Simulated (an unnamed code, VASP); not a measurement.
Li2O in VASP and in the unnamed code

INCAR

```
SYSTEM = Li2O
PREC = Accurate
ENCUT = 750
EDIFF = 1E-6
ISMEAR = -1
SIGMA = 0.05
LREAL = .False.
LASPH = .True.
NELM = 120
ALGO = Normal
ISIF = 2
LWAVE = .False.
LCHARG = .False.
GGA = PS
NBANDS = 13
GGA_COMPAT = .False.
```

Contents of KPOINTS:

```
Automatic mesh
0
Gamma
  10 10 10
  0 0 0
```

File POSCAR:

```
Li2O
1.0
    0.0000000000      2.3724905637      2.3724905637
    2.3724905637      0.0000000000      2.3724905637
    2.3724905637      2.3724905637      0.0000000000
O Li
1 2
Direct
    0.0000000000      0.0000000000      0.0000000000
    0.2500000000      0.2500000000      0.2500000000
    0.7500000000      0.7500000000      0.7500000000
```

The input input.yaml:

```yaml
crystal:
  lattice:
    - [0.0, 2.3724905637, 2.3724905637]
    - [2.3724905637, 0.0, 2.3724905637]
    - [2.3724905637, 2.3724905637, 0.0]
  atoms:
    - { symbol: O, position: [0.0, 0.0, 0.0] }
    - { symbol: Li, position: [0.25, 0.25, 0.25] }
    - { symbol: Li, position: [0.75, 0.75, 0.75] }
hamiltonian:
  xc: pbesol
  pseudopotentials: { kind: paw }
kpoints:
  mp_grid: { grid: [10, 10, 10] }
scf:
  occupations: { method: fermi_dirac, width: 0.05 }
output:
  forces: true
  stress: true
  eigenvalues: true
```

Alike in both runs: task single point; functional PBEsol; k mesh 10 × 10 × 10; occupations fermi-dirac, width 0.05 eV; no spin polarisation.

|  | VASP | unnamed code |
| --- | --- | --- |
| version | VASP 6.6.1 | unnamed code |
| potentials or method | VASP PAW PBE potentials, release 64 (O, Li_sv) | unnamed-code PAW |
| plane-wave cutoff (eV) | 750 | 420 |
| valence electrons in the cell | 12 | 12 |

```tsv
	VASP	unnamed code	unnamed code less VASP
gap on the k mesh at the Fermi level (eV)	4.59	4.59	-0.002
least direct gap on the mesh (eV)	4.59	4.59	-0.002
pressure (GPa)	-7.2	-7.2	+0.05
```

VASP's potentials were made for PBE, not for PBEsol.

Run times:

- unnamed code: 0.48 s of wall time on 2 threads of an Arm Neoverse V2, started by `dft run input.yaml --threads 2 --pin off --max-ram 5632MiB --backend cpu --events-out ev --progress --plain --runs-dir out`.

Each run was timed once on a shared host, so it is rough. A time includes anything else that the run computed. The unnamed code was a development build. These times show the scale of the cost.
